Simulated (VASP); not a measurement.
A run of VASP 6.6.1 is set up as follows.

INCAR

```
SYSTEM = SnCl4
PREC     = Accurate       ! precision mode
ENCUT    = 520            ! plane-wave cutoff, eV
EDIFF    = 1E-7           ! SCF threshold, eV
ISMEAR   = 0              ! smearing method
SIGMA    = 0.005          ! smearing width, eV
LREAL    = .False.        ! projectors in reciprocal space
LASPH    = .True.         ! aspherical terms in the spheres
NELM     = 80             ! most SCF steps
ALGO     = Normal         ! electronic algorithm
ISIF     = 2              ! what is computed and relaxed
LWAVE    = .False.        ! write WAVECAR
LCHARG   = .False.        ! write CHGCAR
GGA      = PE             ! functional
IBRION   = 2              ! ionic algorithm
NSW      = 100            ! ionic steps
EDIFFG   = -0.01          ! ionic threshold
ISYM     = 0
```

File KPOINTS:

```
Automatic mesh
0
Gamma
  1 1 1
  0 0 0
```

File POSCAR:

```
SnCl4
1.0
   14.0000000000      0.0000000000      0.0000000000
    0.0000000000     14.5000000000      0.0000000000
    0.0000000000      0.0000000000     15.0000000000
Sn Cl
1 4
Direct
    0.5006522486      0.4993364090      0.4999566759
    0.5935759972      0.5919348407      0.5873014726
    0.5955886974      0.4076536418      0.4119944419
    0.4044634789      0.5923463582      0.4104083220
    0.4044113026      0.4079137470      0.5895916780
```

Potentials or basis: VASP PAW PBE potentials, release 64 (Sn_d, Cl).

Launch:

```console
$ cat potpaw_PBE.64/Sn_d/POTCAR potpaw_PBE.64/Cl/POTCAR > POTCAR
$ mpirun -np 1 vasp_gam > vasp.out
```

**Question.** Predict the energy gained by relaxing.

**Answer.** 2.5 meV/atom.

**Question.** Predict the gap between the frontier levels.

**Answer.** 3.98 eV.

The path:
```
step  energy change (eV)  largest force (eV/Å)  pressure (GPa)
   1              0.0000                0.5878            0.02
   2             -0.0092                0.3324            0.00
   3             -0.0115                0.0739            0.01
   4             -0.0121                0.0372            0.00
   5             -0.0122                0.0303            0.00
   6             -0.0122                0.0268            0.00
   7             -0.0123                0.0236            0.00
   8             -0.0123                0.0552            0.00
   9             -0.0124                0.0479            0.00
  10             -0.0125                0.0248            0.00
  11             -0.0126                0.0221            0.00
  12             -0.0126                0.0053            0.00
```

Caveat: spin-orbit coupling is left out, which moves the levels of the heavy elements.

The PBE relaxation behind this (5 atoms in its input) needed 43 min (wall time) on one MPI rank of Intel Xeon Platinum 8375C (Ice Lake). The host was shared with other jobs.
